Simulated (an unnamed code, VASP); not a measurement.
## One calculation of Sr, two programs

INCAR

```
ALGO = Fast ; EDIFF = 1E-7
EDIFFG = -0.05 ; ENCUT = 600
GGA = PS ; IBRION = 2
ISIF = 3 ; ISMEAR = 0
LASPH = T ; LCHARG = F
LREAL = F ; LWAVE = F
NELM = 60 ; NSW = 80
PREC = Accurate ; SIGMA = 0.1
```

KPOINTS

```
k-points
0
Gamma
  6 6 4
```

Contents of POSCAR:

```
Sr
1.0
    3.3015722709      0.0000000000      0.0000000000
   -1.6507861355      2.8592454591      0.0000000000
    0.0000000000      0.0000000000      5.3919889975
Sr
2
Direct
    0.3333333333      0.6666666667      0.2500000000
    0.6666666667      0.3333333333      0.7500000000
```

Input for the unnamed code:

```yaml
crystal:
  lattice:
    - [3.3015722709, 0.0, 0.0]
    - [-1.6507861355, 2.8592454591, 0.0]
    - [0.0, 0.0, 5.3919889975]
  atoms:
    - { symbol: Sr, position: [0.3333333333, 0.6666666667, 0.25] }
    - { symbol: Sr, position: [0.6666666667, 0.3333333333, 0.75] }
basis:
  ecutwfc: 420
kpoints:
  mp_grid: { grid: [6, 6, 4] }
hamiltonian:
  xc: pbesol
scf:
  occupations: { method: gaussian, width: 0.1 }
output:
  forces: true
  stress: true
  eigenvalues: true
relax:
  adjacent_minimum: "off"
  f_tol: 0.05
  max_steps: 60
  cell: { stress_tol: 0.5 }
```

Alike in both runs: task relaxation of cell and atoms; functional PBEsol; k mesh 6 × 6 × 4; occupations gaussian, width 0.1 eV; no spin polarisation.

|  | VASP | unnamed code |
| --- | --- | --- |
| version | VASP 6.6.1 | unnamed code |
| potentials or method | VASP PAW PBE potentials, release 64 (Sr_sv) | scalar-relativistic, plane waves, PAW |
| plane-wave cutoff (eV) | 600 | 420 |
| valence electrons in the cell | 20 | 20 |

|  | VASP | unnamed code | unnamed code less VASP |
| --- | --- | --- | --- |
| gap on the k mesh at the Fermi level, each at its own relaxed structure (eV) | none | none | - |
| relaxed volume (Å³/atom) | 52.89 | 51.88 | -1.011 |
| relaxed length of the cell vector where the two differ most in proportion (Å) | 4.235 | 4.190 | -0.0451 |

VASP's potentials were made for PBE, not for PBEsol. A gap of «none» marks a metal or a gap that the smearing closes.

The k mesh is coarse, so the values compare programs but aren't converged. Noted on VASP's run: the volume moved by over 15 %.

Run times:

|  | unnamed code | VASP |
| --- | --- | --- |
| wall time | 8.3 s | not given |
| run on | 1 thread | 1 core |
| processor | Intel Xeon Platinum 8488C (Sapphire Rapids) | Intel Xeon 6975P-C (Granite Rapids) |
| launch command | `dft run input.yaml --threads 1 --pin off --max-ram 2560MiB --backend cpu --events-out ev --progress --plain --runs-dir out` | `mpirun -np 1 vasp_std > vasp.out` |

Each time is that of a single run on a shared host, so it is rough. The unnamed code's time covers its whole relaxation, of 10 steps. The unnamed code was a development build. These times show the scale of the cost.
